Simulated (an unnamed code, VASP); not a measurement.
**Ti3Si: VASP beside the unnamed code**

Contents of INCAR:

```
PREC = Accurate
ENCUT = 520
EDIFF = 1E-6
ISMEAR = 0
SIGMA = 0.15
LREAL = False
LASPH = True
NELM = 150
ALGO = Normal
ISIF = 2
LWAVE = False
LCHARG = False
ISPIN = 2
MAGMOM = 0.19 0.19 0.8 0
LORBIT = 11
LMAXMIX = 4
GGA = PS
NBANDS = 32
KPAR = 4
```

File KPOINTS:

```
Automatic mesh
0
Gamma
  14 14 14
```

POSCAR

```
Ti3Si
1.0
    0.0000000000      3.1079738390      3.2012130542
    3.1079738390      0.0000000000      3.2012130542
    3.1079738390      3.1079738390      0.0000000000
Ti Si
3 1
Direct
    0.7500000000      0.7500000000      0.7500000000
    0.2500000000      0.2500000000      0.2500000000
    0.0000000000      0.0000000000      0.0000000000
    0.5000000000      0.5000000000      0.5000000000
```

Input for the unnamed code:

```yaml
crystal:
  lattice:
    - [0.0, 3.107973839, 3.2012130542]
    - [3.107973839, 0.0, 3.2012130542]
    - [3.107973839, 3.107973839, 0.0]
  atoms:
    - { symbol: Ti, position: [0.75, 0.75, 0.75], spin: 0.19 }
    - { symbol: Ti, position: [0.25, 0.25, 0.25], spin: 0.19 }
    - { symbol: Ti, position: [0.0, 0.0, 0.0], spin: 0.8 }
    - { symbol: Si, position: [0.5, 0.5, 0.5] }
basis:
  ecutwfc: 420
kpoints:
  mp_grid: { grid: [14, 14, 14] }
hamiltonian:
  xc: pbesol
scf:
  occupations: { method: gaussian, width: 0.15 }
output:
  forces: true
  stress: true
  eigenvalues: true
  populations: true
magnetization:
  spin_polarized: true
```

Change from the starting cell: strain +0.0300 x Voigt [0, 0, 1, 0, 0, 0], atoms carried along.

Alike in both runs: task single point; functional PBEsol; k mesh 14 × 14 × 14; occupations gaussian, width 0.15 eV; collinear spin.

|  | VASP | unnamed code |
| --- | --- | --- |
| version | VASP 6.6.1 | unnamed code |
| potentials or method | VASP PAW PBE potentials, release 64 (Ti_sv, Si) | scalar-relativistic, plane waves, PAW |
| plane-wave cutoff (eV) | 520 | 420 |
| valence electrons in the cell | 40 | 40 |

|  | VASP | unnamed code | unnamed code less VASP |
| --- | --- | --- | --- |
| gap on the k mesh at the Fermi level (eV) | none | none | - |
| pressure (GPa) | -4.0 | -4.0 | +0.06 |
| traceless stress, the component that is largest in VASP (GPa) | -0.31 | -0.31 | -0.003 |
| net moment per atom (μB) | 0.33 | 0.33 | 0.000 |
| size of the moment on the site where the two differ most (μB) | 0.71 | 0.70 | -0.015 |

VASP's potentials were made for PBE, not for PBEsol. Site moments also hang on the region over which each program counts them. A gap of «none» marks a metal or a gap that the smearing closes.

How long it took:

|  | VASP | unnamed code |
| --- | --- | --- |
| wall time | not given | 51 s |
| run on | 4 cores (one MPI rank each) | 1 thread |
| processor | virtual AMD Turin | Intel Xeon Platinum 8488C (Sapphire Rapids) |
| launch command | `mpirun -np 4 vasp_std > vasp.out` | `dft run input.yaml --threads 1 --pin off --max-ram 2560MiB --backend cpu --events-out ev --progress --plain --runs-dir out` |

Each run was timed once on a shared host, so it is rough. A run may also have computed things that aren't shown. The unnamed code was a development build.
